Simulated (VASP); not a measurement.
# DyMgF: relaxation of cell and atoms with PBE

Crystal: DyMgF.

```
CELL_PARAMETERS angstrom
3.86416 0.00000 0.00000
-1.93208 3.34646 0.00000
0.00000 0.00000 5.49934
ATOMIC_POSITIONS crystal
Dy 0.66667 0.33333 0.50000
Mg 0.00000 0.00000 0.00000
F 0.33333 0.66667 0.50000
```

The cell was generated, and may not be a known phase.

* Program: VASP 6.6.1
* Task: relaxation of cell and atoms
* Functional: PBE
* Potentials or basis: VASP PAW PBE potentials, release 64 (Dy_3, Mg, F), 4f in core
* Cutoff: 600 eV
* k mesh: 6 × 6 × 4
* Occupations: gaussian, width 0.1 eV
* Spin: no spin polarisation
* Dipole correction: no
* Further INCAR settings: ALGO = Normal; EDIFF = 1e-07; IBRION = 2; EDIFFG = -0.04; NSW = 90; ISIF = 3

- Relaxed volume: 24.59 Å³/atom
- Relaxed cell: a = 3.868 Å, b = 3.868 Å, c = 5.695 Å, α = 90.00°, β = 90.00°, γ = 120.00°
- Space group after relaxing (to 0.1 Å): P-6m2 (No. 187)
- Energy gained by relaxing: 5.7 meV/atom
- Ionic steps: 4
- Pressure after relaxing: -0.1 GPa
- Band gap on the k mesh: zero (bands 9 and 10 overlap by 1.05 eV)

Stress tensor (GPa, compression positive):
```
-0.21  0.00  0.00
 0.00 -0.21  0.00
 0.00  0.00  0.06
```

The path:
| step | energy change (eV) | largest force (eV/Å) | pressure (GPa) | volume (Å³) |
| --- | --- | --- | --- | --- |
| 1 | 0.0000 | 0.0000 | 1.11 | 71.11 |
| 2 | -0.0110 | 0.0000 | 0.07 | 72.81 |
| 3 | -0.0124 | 0.0000 | -0.47 | 73.78 |
| 4 | -0.0170 | 0.0000 | -0.12 | 73.78 |

Final structure:
```cif
data_structure
_symmetry_space_group_name_H-M 'P 1'
_symmetry_Int_Tables_number 1
_cell_length_a 3.8679
_cell_length_b 3.8679
_cell_length_c 5.6947
_cell_angle_alpha 90.000
_cell_angle_beta 90.000
_cell_angle_gamma 120.000
_cell_volume 73.78
loop_
_atom_site_label
_atom_site_type_symbol
_atom_site_fract_x
_atom_site_fract_y
_atom_site_fract_z
_atom_site_occupancy
Dy1 Dy 0.66667 0.33333 0.50000 1
Mg1 Mg 0.00000 0.00000 0.00000 1
F1 F 0.33333 0.66667 0.50000 1
```

Levels at points of the mesh, in eV from the Fermi level:
```
           k point  band 6  band 7  band 8  band 9  band 10  band 11  band 12  band 13
(0.00, 0.00, 0.00)   -8.46   -7.40   -4.60    0.54     0.83     2.83     2.83     4.42
(0.50, 0.00, 0.00)   -7.73   -7.60   -1.80   -0.92     0.31     1.43     2.09     4.16
(0.00, 0.00, 0.50)   -8.46   -7.49   -3.38   -2.22     1.52     2.66     2.66     4.52
(0.50, 0.00, 0.50)   -7.73   -7.64   -1.45   -0.28    -0.17     1.28     1.73     3.62
```

Wall time 58 s on 1 thread of Intel(R) Xeon(R) Platinum 8488C (Sapphire Rapids) (shared host), peak memory 0.24 GiB.

Caveat: spin-orbit coupling is left out, which moves the levels of the heavy elements; the 4f electrons are frozen in the core, so they carry no moment and show no levels; the run has no spin polarisation. Spin polarisation is off, so any magnetic state and its effect on volume and gap are missing.
